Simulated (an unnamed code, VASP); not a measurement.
# Ga in VASP and in the unnamed code

```
CELL_PARAMETERS angstrom
-1.40400 1.40400 2.29587
1.40400 -1.40400 2.29587
1.40400 1.40400 -2.29587
ATOMIC_POSITIONS crystal
Ga 0.00000 0.00000 0.00000
```

Change from the starting cell: strain +0.0300 x Voigt [0, 0, 1, 0, 0, 0], atoms carried along.

Alike in both runs: task single point; functional PBEsol; k mesh 24 × 24 × 24; occupations gaussian, width 0.15 eV; no spin polarisation.

```csv
,VASP,unnamed code
version,VASP 6.6.1,unnamed code
potentials or method,"VASP PAW PBE potentials, release 64 (Ga_d)","scalar-relativistic, plane waves, PAW"
plane-wave cutoff (eV),520,420
valence electrons in the cell,13,13
```

The unnamed code gave:

```
gap on the k mesh at the Fermi level (eV)                     : none
pressure (GPa)                                                : -1.2
traceless stress, the component that is largest in VASP (GPa) : -0.20
```

**Question.** Which values does VASP return?

**Answer.** gap on the k mesh at the Fermi level (eV): none; pressure (GPa): -1.1; traceless stress, the component that is largest in VASP (GPa): -0.20.

VASP's potentials were made for PBE, not for PBEsol. A gap of «none» marks a metal or a gap that the smearing closes. With one functional, cell and mesh, what is left measures potentials, basis and numerics.

How long it took:

|  | VASP | unnamed code |
| --- | --- | --- |
| wall time | not given | 10 s |
| run on | 1 core | 1 thread |
| processor | Intel Xeon Platinum 8259CL (Skylake/Cascade Lake) | Arm Neoverse V2 |
| launch command | `mpirun -np 1 vasp_std > vasp.out` | `dft run input.yaml --threads 1 --pin off --max-ram 2560MiB --backend cpu --events-out ev --progress --plain --runs-dir out` |

Each time is that of a single run on a host shared with other jobs, which can slow it. A time includes anything else that the run computed. The unnamed code was a development build. These times show the scale of the cost.
